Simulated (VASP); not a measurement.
# TaF3 (P1) in VASP: a series of runs, part 2 of 2

VASP 6.6.1. The steps go on from the part before.

## (4) Single point, PBE

Contents of INCAR:

```
SYSTEM = TaF3
ALGO = Normal
EDIFF = 1E-6
ENCUT = 600
GGA = PE
GGA_COMPAT = .False.
ISIF = 2
ISMEAR = -1
LASPH = .True.
LCHARG = .True.
LELF = .True.
LREAL = .False.
LVHAR = .True.
LWAVE = .False.
NBANDS = 24
NELM = 120
PREC = Accurate
SIGMA = 0.1
```

Contents of KPOINTS:

```
k-points
0
Gamma
  3 3 3
  0 0 0
```

Contents of POSCAR:

```
TaF3
1.0
    3.9012000000      0.0000000000      0.0000000000
    0.0000000000      3.9012000000      0.0000000000
    0.0000000000      0.0000000000      3.9012000000
Ta F
1 3
Direct
   -0.0013834546      0.0001475359      0.0005391123
    0.5085183436      0.0008085394      0.0009667923
   -0.0042468529      0.4952946782     -0.0061482461
    0.0089049411      0.0024916281      0.5000467632
```

Potentials or basis: VASP PAW PBE potentials, release 64 (Ta_pv, F).

Started as:

```sh
$ cat potpaw_PBE.64/Ta_pv/POTCAR potpaw_PBE.64/F/POTCAR > POTCAR
$ mpirun -np 1 vasp_std > vasp.out
```

OUTCAR:

```text
SYSTEM = TaF3
   EDIFF = 1E-6
   ENCUT = 600
   GGA = PE
   ISIF = 2
   ISMEAR = -1
   LASPH = .True.
   LREAL = .False.
   NELM = 120
   PREC = Accurate

 ion  position               nearest neighbor table
   1  0.999  0.000  0.001-   2 1.91   3 1.93   4 1.95   4 1.95   3 1.97   2 1.99
   2  0.509  0.001  0.001-   1 1.91   1 1.99
   3  0.996  0.495  0.994-   1 1.93   1 1.97
   4  0.009  0.002  0.500-   1 1.95   1 1.95

  LATTYP: Found a simple cubic cell.
 ALAT       =     3.9012000000

  Lattice vectors:

 A1 = (   3.9012000000,   0.0000000000,   0.0000000000)
 A2 = (   0.0000000000,   3.9012000000,   0.0000000000)
 A3 = (   0.0000000000,   0.0000000000,   3.9012000000)

Analysis of symmetry for initial positions (statically):
=====================================================================
 Subroutine PRICEL returns:
 Original cell was already a primitive cell.

 Routine SETGRP: Setting up the symmetry group for a
 simple cubic supercell.

 Subroutine GETGRP returns: Found  1 space group operations
 (whereof  1 operations were pure point group operations)
 out of a pool of 48 trial point group operations.

The static configuration has the point symmetry C_1 .

Analysis of symmetry for dynamics (positions and initial velocities):
=====================================================================
 Subroutine PRICEL returns:
 Original cell was already a primitive cell.

 Routine SETGRP: Setting up the symmetry group for a
 simple cubic supercell.

 Subroutine GETGRP returns: Found  1 space group operations
 (whereof  1 operations were pure point group operations)
 out of a pool of 48 trial point group operations.

The dynamic configuration has the point symmetry C_1 .

 Subroutine INISYM returns: Found  1 space group operations
 (whereof  1 operations are pure point group operations),
 and found     1 'primitive' translations

----------------------------------------------------------------------------------------

                                     Primitive cell

  volume of cell :      59.3738

  direct lattice vectors                    reciprocal lattice vectors
     3.901200000  0.000000000  0.000000000     0.256331385  0.000000000  0.000000000
     0.000000000  3.901200000  0.000000000     0.000000000  0.256331385  0.000000000
     0.000000000  0.000000000  3.901200000     0.000000000  0.000000000  0.256331385

  length of vectors
     3.901200000  3.901200000  3.901200000     0.256331385  0.256331385  0.256331385

  position of ions in fractional coordinates (direct lattice)
     0.998616545  0.000147536  0.000539112
     0.508518344  0.000808539  0.000966792
     0.995753147  0.495294678  0.993851754
     0.008904941  0.002491628  0.500046763

  ion indices of the primitive-cell ions
   primitive index   ion index
                 1           1
                 2           2
                 3           3
                 4           4

----------------------------------------------------------------------------------------

 KPOINTS: k-points

Automatic generation of k-mesh.
 Grid dimensions read from file:
 generate k-points for:    3    3    3

 Generating k-lattice:

  Cartesian coordinates                     Fractional coordinates (reciprocal lattice)
     0.085443795  0.000000000  0.000000000     0.333333333  0.000000000  0.000000000
     0.000000000  0.085443795  0.000000000     0.000000000  0.333333333  0.000000000
     0.000000000  0.000000000  0.085443795     0.000000000  0.000000000  0.333333333

  Length of vectors
     0.085443795  0.085443795  0.085443795

  Shift w.r.t. Gamma in fractional coordinates (k-lattice)
     0.000000000  0.000000000  0.000000000

 Subroutine IBZKPT returns following result:
 ===========================================

 Found     14 irreducible k-points:

 Following reciprocal coordinates:
            Coordinates               Weight
  0.000000  0.000000  0.000000      1.000000
  0.333333  0.000000  0.000000      2.000000
  0.000000  0.333333  0.000000      2.000000
  0.000000  0.000000  0.333333      2.000000
  0.333333  0.333333  0.000000      2.000000
  0.000000  0.333333  0.333333      2.000000
  0.333333  0.000000  0.333333      2.000000
 -0.333333  0.333333  0.000000      2.000000
 -0.333333  0.000000  0.333333      2.000000
  0.000000 -0.333333  0.333333      2.000000
  0.333333  0.333333  0.333333      2.000000
 -0.333333  0.333333  0.333333      2.000000
 -0.333333 -0.333333  0.333333      2.000000
  0.333333 -0.333333  0.333333      2.000000
   k-points           NKPTS =     14   k-points in BZ     NKDIM =     14   number of bands    NBANDS=     24
   number of dos      NEDOS =    301   number of ions     NIONS =      4
   total plane-waves  NPLWV =  32768
   dimension x,y,z NGX =    32 NGY =   32 NGZ =   32
   dimension x,y,z NGXF=    64 NGYF=   64 NGZF=   64
   ions per type =               1   3
   NGX,Y,Z   is equivalent  to a cutoff of  13.64, 13.64, 13.64 a.u.
   NGXF,Y,Z  is equivalent  to a cutoff of  27.27, 27.27, 27.27 a.u.
 SYSTEM =  TaF3
   PREC   = accura    normal or accurate (medium, high low for compatibility)
   ISTART =      0    job   : 0-new  1-cont  2-samecut
   ICHARG =      2    charge: 1-file 2-atom 10-const
   ISPIN  =      1    spin polarized calculation?
   LNONCOLLINEAR =      F non collinear calculations
   LSORBIT =      F    spin-orbit coupling
   LASPH  =      T    aspherical Exc in radial PAW
   ENCUT  =  600.0 eV  44.10 Ry    6.64 a.u.   7.79  7.79  7.79*2*pi/ulx,y,z
   NELM   =    120;   NELMIN=  2; NELMDL= -5     # of ELM steps
   EDIFF  = 0.1E-05   stopping-criterion for ELM
   LREAL  =      F    real-space projection
   EDIFFG = 0.1E-04   stopping-criterion for IOM
   NSW    =      0    number of steps for IOM
   IBRION =     -1    ionic relax: 0-MD 1-quasi-New 2-CG
   NFREE  =      0    steps in history (QN), initial steepest desc. (CG)
   ISIF   =      2    stress and relaxation
   ISYM   =      2    0-nonsym 1-usesym 2-fastsym
   POTIM  = 0.5000    time-step for ionic-motion
   TEBEG  =    0.0;   TEEND  =   0.0 temperature during run
   PSTRESS=    0.0 pullay stress
   NELECT =      32.0000    total number of electrons
   NUPDOWN=      -1.0000    fix difference up-down
   EMIN   =  10.00;   EMAX   =-10.00  energy-range for DOS
   EFERMI =   0.00;   METHOD = LEGACY
   ISMEAR =    -1;   SIGMA  =   0.10  broadening in eV -4-tet -1-fermi 0-gaus
   EFERMI_NEDOS =   21; number of points for ismear=-14 and -15
   IALGO  =     38    algorithm
   IMIX   =      4    mixing-type and parameters
     AMIX     =   0.40;   BMIX     =  1.00
     AMIX_MAG =   1.60;   BMIX_MAG =  1.00
  volume/ion in A,a.u.               =      14.84       100.17
  Fermi-wavevector in a.u.,A,eV,Ry     =   1.332273  2.517631 24.149685  1.774952
  Thomas-Fermi vector in A             =   2.461221
   LORBIT       =      0    0 simple, 1 ext, 2 COOP (PROOUT), +10 PAW based schemes
   GGA     = PE    functional components
   LHFCALC =     F    Hartree Fock is set to
   AEXX    =    0.0000 exact exchange contribution
   IVDW    =     0    specifies the selected vdW correction
   LEPSILON=     F    determine dielectric tensor
   LRPA    =     F    only Hartree local field effects (RPA)
 non-spin polarized calculation
  energy-cutoff  :      600.00
  volume of cell :       59.37
 maximum number of plane-waves:      2003
   NGX = 15   NGY = 15   NGZ = 15

 number of electron      32.0000003 magnetization

 Free energy of the ion-electron system (eV)
  ---------------------------------------------------
  ext. energy  EPLUGINS =         0.00000000
  ---------------------------------------------------
  free energy    TOTEN  =       -25.92784164 eV

  energy without entropy =      -25.74779785  energy(sigma->0) =      -25.83781974

 E-fermi :   4.9248     XC(G=0):  -9.0577

 val. band max:        4.8990155152   @ k =   0.3333   0.0000   0.0000
 cond. band min:       4.9249468711   @ k =  -0.3333   0.0000   0.3333
 fundamental gap:      0.0259313559
 Fermi energy:         4.9248304416

 k-point     1 :       0.0000    0.0000    0.0000
  band No.  band energies     occupation
      1     -32.1914      2.00000
      2     -32.1726      2.00000
      3     -32.1699      2.00000
      4     -24.1158      2.00000
      5     -23.7924      2.00000
      6     -23.7797      2.00000
[... 367 lines left out ...]
     23      12.0934      0.00000
     24      12.1203      0.00000

------------------------ aborting loop because EDIFF is reached ----------------------------------------

  FORCE on cell =-STRESS in cart. coord.  units (eV):
  Direction    XX          YY          ZZ          XY          YZ          ZX
  --------------------------------------------------------------------------------------
  -------------------------------------------------------------------------------------
  Total       10.1895917     10.1063900     10.0329320     -0.0060415     -0.0116621     -0.0015604
  in kB      274.9620259    272.7168612    270.7346261     -0.1630263     -0.3146981     -0.0421072
  external PRESSURE =     272.8045044 kB  Pullay stress =       0.0000000 kB

 VOLUME and BASIS-vectors are now :
 -----------------------------------------------------------------------------
  energy-cutoff  :      600.00
  volume of cell :       59.37
      direct lattice vectors                 reciprocal lattice vectors
     3.901200000  0.000000000  0.000000000     0.256331385  0.000000000  0.000000000
     0.000000000  3.901200000  0.000000000     0.000000000  0.256331385  0.000000000
     0.000000000  0.000000000  3.901200000     0.000000000  0.000000000  0.256331385

 POSITION                                       TOTAL-FORCE (eV/Angst)
 -----------------------------------------------------------------------------------
      3.89580      0.00058      0.00210         1.493581     -0.662417     -0.134655
      1.98383      0.00315      0.00377        -1.419520     -0.008379      0.001468
      3.88463      1.93224      3.87721         0.016885      0.692658      0.062441
      0.03474      0.00972      1.95078        -0.090947     -0.021861      0.070746
 -----------------------------------------------------------------------------------
    total drift:                               -0.001229      0.000129     -0.000234

  FREE ENERGIE OF THE ION-ELECTRON SYSTEM (eV)
  ---------------------------------------------------
  free  energy   TOTEN  =       -25.9278416397 eV

  energy  without entropy=      -25.7477978494  energy(sigma->0) =      -25.83781974
```

stdout:

```text
POSCAR found type information on POSCAR TaF
 POSCAR found :  2 types and       4 ions
 scaLAPACK will be used
 LDA part: xc-table for (Slater+PW92), standard interpolation
 POSCAR, INCAR and KPOINTS ok, starting setup
 FFT: planning ... GRIDC
 FFT: planning ... GRID_SOFT
 FFT: planning ... GRID
 WAVECAR not read
 entering main loop
```

It took 19 s on 1 thread of Intel Xeon 6975P-C (Granite Rapids), shared host; peak memory 0.18 GiB.

Results:

| Item | Value |
| --- | --- |
| Free energy | -25.9278 eV |
| Pressure | 27.3 GPa |
| Largest force | 1.639 eV/Å |
| Band gap on the k mesh | zero (band 16 reaches 5.88 eV, above the bottom of band 17 at 3.69 eV) |

Forces in eV/Å, atoms in the order of the input:
```
Ta   1.494 -0.662 -0.135
F   -1.420 -0.008  0.001
F    0.017  0.693  0.062
F   -0.091 -0.022  0.071
```

Caveat: the k points lie up to 0.54 Å⁻¹ apart; spin-orbit coupling is left out, which moves the levels of the heavy elements; forces of over 1 eV/Å act on the atoms, so gaps and moduli don't describe the material at rest.
